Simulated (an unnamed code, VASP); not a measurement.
AlB5P6 in VASP and in the unnamed code

```
Al B P
1.0
     3.29574    0.00000    0.00000
    -1.64787    2.85420    0.00000
     0.00000    0.00000   16.62336
Al B P
1 5 6
Cartesian
  0.0000 0.0000 8.2490
  0.0000 0.0000 -0.0105
  0.0000 1.9028 13.9990
  1.6479 0.9514 11.3946
  0.0000 1.9028 5.2161
  1.6479 0.9514 2.6012
  0.0000 0.0000 14.6414
  0.0000 1.9028 12.0269
  1.6479 0.9514 9.4222
  0.0000 0.0000 5.8608
  0.0000 1.9028 3.2412
  1.6479 0.9514 0.6306
```

Alike in both runs: functional PBE; k mesh 6 × 6 × 1; occupations gaussian, width 0.1 eV; no spin polarisation.

The unnamed code relaxed the structure, and its values are those at the end. VASP's run is a single point on that final structure, the one shown.

|  | VASP | unnamed code |
| --- | --- | --- |
| version | VASP 6.6.1 | unnamed code |
| potentials or method | VASP PAW PBE potentials, release 64 (Al, B, P) | scalar-relativistic, plane waves, PAW |
| plane-wave cutoff (eV) | 500 | 420 |
| valence electrons in the cell | 48 | 48 |

```csv
,VASP,unnamed code,unnamed code less VASP
gap on the k mesh at the Fermi level (eV),none,none,-
pressure (GPa),-0.2,-0.1,+0.18
```

A gap of «none» marks a metal or a gap that the smearing closes. With one functional, cell and mesh, what is left measures potentials, basis and numerics.

The k mesh is coarse, so the values compare programs but aren't converged.

How long it took:

|  | VASP | unnamed code |
| --- | --- | --- |
| wall time | not given | 32 s |
| run on | 1 core | 1 thread |
| processor | Intel Xeon 8259CL | Arm Neoverse V2 |
| launch command | `mpirun -np 1 vasp_std > vasp.out` | `dft run input.yaml --threads 1 --pin off --max-ram 2560MiB --backend cpu --events-out ev --progress --plain --runs-dir out` |

Each time is that of a single run on a host shared with other jobs, which can slow it. The unnamed code's time covers its whole relaxation, of 7 steps. The unnamed code was a development build. These times show the scale of the cost.
